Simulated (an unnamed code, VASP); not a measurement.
# MnCl2 in VASP and in the unnamed code

```xyz
3
Lattice="3.5286 0.0000 0.0000 -1.7643 3.0559 0.0000 0.0000 -2.0372 5.8759" Properties=species:S:1:pos:R:3 pbc="T T T"
Mn    0.0000    0.0000    0.0000
Cl    0.0000    0.0000    4.4968
Cl    1.7643    1.0186    1.3791
```

Alike in both runs: task single point; functional HSE06; k mesh 2 × 2 × 2; occupations gaussian, width 0.014 eV; collinear spin.

|  | VASP | unnamed code |
| --- | --- | --- |
| version | VASP 6.6.1 | unnamed code |
| potentials or method | VASP PAW PBE potentials, release 64 (Mn_pv, Cl) | PAW plane waves |
| plane-wave cutoff (eV) | 400 | 420 |
| valence electrons in the cell | 27 | 29 |

|  | VASP | unnamed code | unnamed code less VASP |
| --- | --- | --- | --- |
| gap on the k mesh at the Fermi level (eV) | 4.04 | 4.00 | -0.041 |
| pressure (GPa) | 9.5 | 10.2 | +0.73 |
| traceless stress, the component that is largest in VASP (GPa) | -5.48 | -5.81 | -0.327 |
| rms of the force components (eV/Å) | 0.192 | 0.188 | -0.0042 |
| net moment per atom (μB) | 1.67 | 1.67 | 0.000 |
| size of the moment on the site where the two differ most (μB) | 4.53 | 4.42 | -0.115 |

Site moments also hang on the region over which each program counts them. Atom by atom the forces differ by 0.004 eV/Å (rms over components). With one functional, cell and mesh, what is left measures potentials, basis and numerics. VASP's potentials hold 27 valence electrons a cell and the unnamed code's 29, so a difference there can come from the potentials and not from the codes. The unnamed code's warnings: stability check not made, stress exchange threshold loose, stress scf threshold loose, structure snapped to symmetry.

The k mesh is coarse, so the values compare programs but aren't converged.

Run times:

- unnamed code: 19 s of wall time on 2 threads of an Arm Neoverse V1, started by `dft run input.yaml --threads 2 --pin off --max-ram 5120MiB --backend cpu --events-out ev --progress --plain --runs-dir out`.

Each time is that of a single run on a shared host, so it is rough. A time includes anything else that the run computed. The unnamed code was a development build. These times show the scale of the cost.
